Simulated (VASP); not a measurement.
# TaN (Fm-3m) in VASP: notebook

The runs below take TaN through single point, relaxation of cell and atoms, with r2SCAN+U.

Everything below comes from runs of VASP 6.6.1. Logs are shortened: lines on timing, memory, paths and dates and some standing lists are left out, and cuts for length are marked.

### 1 The cell of the first run

Symmetry: Fm-3m, No. 225, cubic system. The conventional cell has a = 4.408 Å, b = 4.408 Å, c = 4.408 Å, α = 90.00°, β = 90.00°, γ = 90.00°. Ta (site symmetry m-3m) has 6 N at 2.20 Å within 2.9 Å. Within 2.9 Å of N (site symmetry m-3m) lie 6 Ta at 2.20 Å.

### 2 Single point, r2SCAN+U

POSCAR reads:

```
TaN
1.0
    0.0000000000      2.2038392626      2.2038392626
    2.2038392626      0.0000000000      2.2038392626
    2.2038392626      2.2038392626      0.0000000000
Ta N
1 1
Direct
    0.5000000000      0.5000000000      0.5000000000
    0.0000000000      0.0000000000      0.0000000000
```

INCAR.step1 reads:

```
SYSTEM = TaN
  PREC = Accurate
  ENCUT = 770
  ISMEAR = -1
  SIGMA = 0.05
  LREAL = .FALSE.
  LASPH = .TRUE.
  NELM = 200
  LMAXMIX = 4
  LDAU = .TRUE.
  LDAUTYPE = 2
  LDAUL = 2 -1
  LDAUU = 3 0
  LDAUJ = 0 0
  NBANDS = 16
  GGA = PE
  ALGO = Normal
  EDIFF = 1E-5
  LWAVE = .TRUE.
  LCHARG = .FALSE.
  GGA_COMPAT = .FALSE.
```

INCAR.step2 reads:

```
SYSTEM = TaN
  PREC = Accurate
  ENCUT = 770
  EDIFF = 1E-6
  ISMEAR = -1
  SIGMA = 0.05
  LREAL = .FALSE.
  LASPH = .TRUE.
  NELM = 200
  ALGO = Normal
  ISIF = 2
  LWAVE = .FALSE.
  LCHARG = .TRUE.
  LMAXMIX = 4
  LDAU = .TRUE.
  LDAUTYPE = 2
  LDAUL = 2 -1
  LDAUU = 3 0
  LDAUJ = 0 0
  LDAUPRINT = 1
  METAGGA = R2SCAN
  LMIXTAU = .TRUE.
  LELF = .TRUE.
  LVHAR = .TRUE.
  NBANDS = 16
  ISTART = 1
  GGA_COMPAT = .FALSE.
```

KPOINTS reads:

```
Automatic mesh
0
G
  10 10 10
  0 0 0
```

Potentials or basis: VASP PAW PBE potentials, release 64 (Ta_sv_GW, N).

Command:

```
$ cat potpaw_PBE.64/Ta_sv_GW/POTCAR potpaw_PBE.64/N/POTCAR > POTCAR
$ cp INCAR.step1 INCAR
$ mpirun -np 1 vasp_std > vasp.out
$ cp INCAR.step2 INCAR
$ mpirun -np 1 vasp_std > vasp.out
```

OUTCAR:

```text
SYSTEM = TaN
   PREC = Accurate
   ENCUT = 770
   EDIFF = 1E-6
   ISMEAR = -1
   LREAL = .FALSE.
   LASPH = .TRUE.
   NELM = 200
   ISIF = 2
   METAGGA = R2SCAN
   ISTART = 1

 ion  position               nearest neighbor table
   1  0.500  0.500  0.500-   2 2.20   2 2.20   2 2.20   2 2.20   2 2.20   2 2.20
   2  0.000  0.000  0.000-   1 2.20   1 2.20   1 2.20   1 2.20   1 2.20   1 2.20

  LATTYP: Found a face centered cubic cell.
 ALAT       =     4.4076785252

  Lattice vectors:

 A1 = (   0.0000000000,   2.2038392626,   2.2038392626)
 A2 = (   2.2038392626,   0.0000000000,   2.2038392626)
 A3 = (   2.2038392626,   2.2038392626,   0.0000000000)

Analysis of symmetry for initial positions (statically):
=====================================================================
 Subroutine PRICEL returns:
 Original cell was already a primitive cell.

 Routine SETGRP: Setting up the symmetry group for a
 face centered cubic supercell.

 Subroutine GETGRP returns: Found 48 space group operations
 (whereof 48 operations were pure point group operations)
 out of a pool of 48 trial point group operations.

The static configuration has the point symmetry O_h .

Analysis of symmetry for dynamics (positions and initial velocities):
=====================================================================
 Subroutine PRICEL returns:
 Original cell was already a primitive cell.

 Routine SETGRP: Setting up the symmetry group for a
 face centered cubic supercell.

 Subroutine GETGRP returns: Found 48 space group operations
 (whereof 48 operations were pure point group operations)
 out of a pool of 48 trial point group operations.

The dynamic configuration has the point symmetry O_h .

 Subroutine INISYM returns: Found 48 space group operations
 (whereof 48 operations are pure point group operations),
 and found     1 'primitive' translations

----------------------------------------------------------------------------------------

                                     Primitive cell

  volume of cell :      21.4077

  direct lattice vectors                    reciprocal lattice vectors
     0.000000000  2.203839263  2.203839263    -0.226876800  0.226876800  0.226876800
     2.203839263  0.000000000  2.203839263     0.226876800 -0.226876800  0.226876800
     2.203839263  2.203839263  0.000000000     0.226876800  0.226876800 -0.226876800

  length of vectors
     3.116699374  3.116699374  3.116699374     0.392962145  0.392962145  0.392962145

  position of ions in fractional coordinates (direct lattice)
     0.500000000  0.500000000  0.500000000
     0.000000000  0.000000000  0.000000000

  ion indices of the primitive-cell ions
   primitive index   ion index
                 1           1
                 2           2

----------------------------------------------------------------------------------------

 KPOINTS: Automatic mesh

Automatic generation of k-mesh.
 Grid dimensions read from file:
 generate k-points for:   10   10   10

 Generating k-lattice:

  Cartesian coordinates                     Fractional coordinates (reciprocal lattice)
    -0.022687680  0.022687680  0.022687680     0.100000000  0.000000000  0.000000000
     0.022687680 -0.022687680  0.022687680     0.000000000  0.100000000  0.000000000
     0.022687680  0.022687680 -0.022687680     0.000000000  0.000000000  0.100000000

  Length of vectors
     0.039296214  0.039296214  0.039296214

  Shift w.r.t. Gamma in fractional coordinates (k-lattice)
[... 36 lines left out ...]
   total plane-waves  NPLWV =  21952
   dimension x,y,z NGX =    28 NGY =   28 NGZ =   28
   dimension x,y,z NGXF=    56 NGYF=   56 NGZF=   56
   ions per type =               1   1
   NGX,Y,Z   is equivalent  to a cutoff of  14.94, 14.94, 14.94 a.u.
   NGXF,Y,Z  is equivalent  to a cutoff of  29.87, 29.87, 29.87 a.u.
 SYSTEM =  TaN
   PREC   = accura    normal or accurate (medium, high low for compatibility)
   ISTART =      1    job   : 0-new  1-cont  2-samecut
   ICHARG =      0    charge: 1-file 2-atom 10-const
   ISPIN  =      1    spin polarized calculation?
   LNONCOLLINEAR =      F non collinear calculations
   LSORBIT =      F    spin-orbit coupling
   LASPH  =      T    aspherical Exc in radial PAW
   ENCUT  =  770.0 eV  56.59 Ry    7.52 a.u.   7.05  7.05  7.05*2*pi/ulx,y,z
   NELM   =    200;   NELMIN=  2; NELMDL=  0     # of ELM steps
   EDIFF  = 0.1E-05   stopping-criterion for ELM
   LREAL  =      F    real-space projection
   EDIFFG = 0.1E-04   stopping-criterion for IOM
   NSW    =      0    number of steps for IOM
   IBRION =     -1    ionic relax: 0-MD 1-quasi-New 2-CG
   NFREE  =      0    steps in history (QN), initial steepest desc. (CG)
   ISIF   =      2    stress and relaxation
   ISYM   =      2    0-nonsym 1-usesym 2-fastsym
   POTIM  = 0.5000    time-step for ionic-motion
   TEBEG  =    0.0;   TEEND  =   0.0 temperature during run
   PSTRESS=    0.0 pullay stress
   NELECT =      18.0000    total number of electrons
   NUPDOWN=      -1.0000    fix difference up-down
   EMIN   =  10.00;   EMAX   =-10.00  energy-range for DOS
   EFERMI =   0.00;   METHOD = LEGACY
   ISMEAR =    -1;   SIGMA  =   0.05  broadening in eV -4-tet -1-fermi 0-gaus
   EFERMI_NEDOS =   21; number of points for ismear=-14 and -15
   IALGO  =     38    algorithm
   IMIX   =      4    mixing-type and parameters
     AMIX     =   0.40;   BMIX     =  1.00
     AMIX_MAG =   1.60;   BMIX_MAG =  1.00
  volume/ion in A,a.u.               =      10.70        72.23
  Fermi-wavevector in a.u.,A,eV,Ry     =   1.545168  2.919944 32.484517  2.387545
  Thomas-Fermi vector in A             =   2.650585
   LORBIT       =      0    0 simple, 1 ext, 2 COOP (PROOUT), +10 PAW based schemes
 LDA+U is selected, type is set to LDAUTYPE =  2
   angular momentum for each species LDAUL =     2   -1
   U (eV)           for each species LDAUU =   3.0  0.0
   J (eV)           for each species LDAUJ =   0.0  0.0
   METAGGA = R2SCAN    functional components
   LHFCALC =     F    Hartree Fock is set to
   AEXX    =    0.0000 exact exchange contribution
   IVDW    =     0    specifies the selected vdW correction
   LEPSILON=     F    determine dielectric tensor
   LRPA    =     F    only Hartree local field effects (RPA)
 non-spin polarized calculation
  energy-cutoff  :      770.00
  volume of cell :       21.41
 maximum number of plane-waves:      1056
   NGX = 15   NGY = 15   NGZ = 15

atom =   1  type =  1  l = 2

 onsite density matrix

spin component  1

  0.2573  0.0000  0.0000 -0.0000  0.0000
  0.0000  0.2573  0.0000  0.0000  0.0000
  0.0000  0.0000  0.1845 -0.0000  0.0000
 -0.0000  0.0000 -0.0000  0.2573 -0.0000
  0.0000  0.0000  0.0000 -0.0000  0.1845

spin component  2

  0.2573  0.0000  0.0000 -0.0000  0.0000
  0.0000  0.2573  0.0000  0.0000  0.0000
  0.0000  0.0000  0.1845 -0.0000  0.0000
 -0.0000  0.0000 -0.0000  0.2573 -0.0000
  0.0000  0.0000  0.0000 -0.0000  0.1845

 occupancies and eigenvectors

  o =  0.1845  v =  0.0000 -0.0000 -0.0061 -0.0000  1.0000  0.0000  0.0000  0.0000  0.0000  0.0000      0.0000  0.0000  0.0000  0.0000  0.0000  0.0000  0.0000  0.0000  0.0000  0.0000
  o =  0.1845  v =  0.0000  0.0000  0.0000  0.0000  0.0000  0.0000 -0.0000 -0.0061 -0.0000  1.0000      0.0000  0.0000  0.0000  0.0000  0.0000  0.0000  0.0000  0.0000  0.0000  0.0000
  o =  0.1845  v =  0.0000 -0.0000 -1.0000  0.0000 -0.0061  0.0000  0.0000  0.0000  0.0000  0.0000      0.0000  0.0000  0.0000  0.0000  0.0000  0.0000  0.0000  0.0000  0.0000  0.0000
  o =  0.1845  v =  0.0000  0.0000  0.0000  0.0000  0.0000  0.0000 -0.0000 -1.0000  0.0000 -0.0061      0.0000  0.0000  0.0000  0.0000  0.0000  0.0000  0.0000  0.0000  0.0000  0.0000
  o =  0.2573  v =  0.0000  0.0000  0.0000  0.0000  0.0000  0.0000  0.9794 -0.0000 -0.2019  0.0000      0.0000  0.0000  0.0000  0.0000  0.0000  0.0000  0.0000  0.0000  0.0000  0.0000
  o =  0.2573  v =  0.0000  0.9794 -0.0000 -0.2019  0.0000  0.0000  0.0000  0.0000  0.0000  0.0000      0.0000  0.0000  0.0000  0.0000  0.0000  0.0000  0.0000  0.0000  0.0000  0.0000
  o =  0.2573  v =  0.0000  0.0000  0.0000  0.0000  0.0000  0.0000  0.2019  0.0000  0.9794  0.0000      0.0000  0.0000  0.0000  0.0000  0.0000  0.0000  0.0000  0.0000  0.0000  0.0000
  o =  0.2573  v =  0.0000  0.2019  0.0000  0.9794  0.0000  0.0000  0.0000  0.0000  0.0000  0.0000      0.0000  0.0000  0.0000  0.0000  0.0000  0.0000  0.0000  0.0000  0.0000  0.0000
  o =  0.2573  v =  0.0000  0.0000  0.0000  0.0000  0.0000  1.0000  0.0000  0.0000  0.0000  0.0000      0.0000  0.0000  0.0000  0.0000  0.0000  0.0000  0.0000  0.0000  0.0000  0.0000
  o =  0.2573  v =  1.0000  0.0000  0.0000  0.0000  0.0000  0.0000  0.0000  0.0000  0.0000  0.0000      0.0000  0.0000  0.0000  0.0000  0.0000  0.0000  0.0000  0.0000  0.0000  0.0000

 number of electron      18.0000000 magnetization

 Free energy of the ion-electron system (eV)
  ---------------------------------------------------
  ext. energy  EPLUGINS =         0.00000000
  ---------------------------------------------------
  free energy    TOTEN  =       -59.54753261 eV

  energy without entropy =      -59.54320470  energy(sigma->0) =      -59.54536866

 E-fermi :  14.1684     XC(G=0): -14.7418

 val. band max:       14.0263461063   @ k =  -0.3000   0.4000   0.2000
 cond. band min:      14.2041002416   @ k =  -0.3000   0.3000   0.1000
 fundamental gap:      0.1777541354
 Fermi energy:        14.1684041536

 k-point     1 :       0.0000    0.0000    0.0000
  band No.  band energies     occupation
      1     -58.1596      2.00000
      2     -23.6157      2.00000
      3     -23.6157      2.00000
      4     -23.6157      2.00000
      5      -6.0421      2.00000
      6       9.8212      2.00000
[... 433 lines left out ...]
      3     -23.8513      2.00000
      4     -23.8261      2.00000
      5      -4.4121      2.00000
      6       5.5963      2.00000
[... 8 lines left out ...]
     15      25.0078      0.00000
     16      29.6651      0.00000

 [... further k-points ...]

------------------------ aborting loop because EDIFF is reached ----------------------------------------

  FORCE on cell =-STRESS in cart. coord.  units (eV):
  Direction    XX          YY          ZZ          XY          YZ          ZX
  --------------------------------------------------------------------------------------
  -------------------------------------------------------------------------------------
  Total        0.8392624      0.8392624      0.8392624      0.0000000     -0.0000000      0.0000000
  in kB       62.8114222     62.8114222     62.8114222      0.0000000     -0.0000000      0.0000000
  external PRESSURE =      62.8114222 kB  Pullay stress =       0.0000000 kB

 VOLUME and BASIS-vectors are now :
 -----------------------------------------------------------------------------
  energy-cutoff  :      770.00
  volume of cell :       21.41
      direct lattice vectors                 reciprocal lattice vectors
     0.000000000  2.203839263  2.203839263    -0.226876800  0.226876800  0.226876800
     2.203839263  0.000000000  2.203839263     0.226876800 -0.226876800  0.226876800
     2.203839263  2.203839263  0.000000000     0.226876800  0.226876800 -0.226876800

 POSITION                                       TOTAL-FORCE (eV/Angst)
 -----------------------------------------------------------------------------------
      2.20384      2.20384      2.20384         0.000000     -0.000000     -0.000000
      0.00000      0.00000      0.00000        -0.000000      0.000000      0.000000
 -----------------------------------------------------------------------------------
    total drift:                                0.000000      0.000000      0.000000

  FREE ENERGIE OF THE ION-ELECTRON SYSTEM (eV)
  ---------------------------------------------------
  free  energy   TOTEN  =       -59.5475326084 eV

  energy  without entropy=      -59.5432047041  energy(sigma->0) =      -59.54536866
```

Run time: 91 s. Hardware: 1 thread of AMD EPYC 7R13 (Zen 3), shared host; peak memory 0.17 GiB.

Results:

- Free energy: -59.5475 eV
- Pressure: 6.3 GPa
- Band gap on the k mesh: zero (bands 9 and 10 overlap by 4.11 eV)

Levels at points of the mesh, in eV from the Fermi level:
```tsv
k point	band 5	band 6	band 7	band 8	band 9	band 10	band 11	band 12	band 13	band 14
(0.00, 0.00, 0.00)	-20.21	-4.35	-4.35	-4.35	-2.10	-2.10	-2.10	0.45	0.45	1.34
(0.50, 0.00, 0.00)	-17.22	-11.01	-7.93	-7.93	2.01	2.01	2.03	3.56	7.94	7.94
(0.50, 0.50, 0.00)	-18.83	-7.40	-5.61	-5.23	-5.23	2.56	3.64	3.64	4.81	7.03
```

Eigenvalues of the final occupation matrices:
```
    site  spin  trace               eigenvalues
site 1 d     1   1.14  0.18 0.18 0.26 0.26 0.26
site 1 d     2   1.14  0.18 0.18 0.26 0.26 0.26
```

Caveat: the cell stands under pressure; the PAW data sets were made with another functional, which shifts forces and pressure a little; spin-orbit coupling is left out, which moves the levels of the heavy elements; U without spin polarisation on a metal has little footing.

[end of part 1 of 2]

The gap in the log of VASP goes by the Fermi energy; the results here count the filled bands.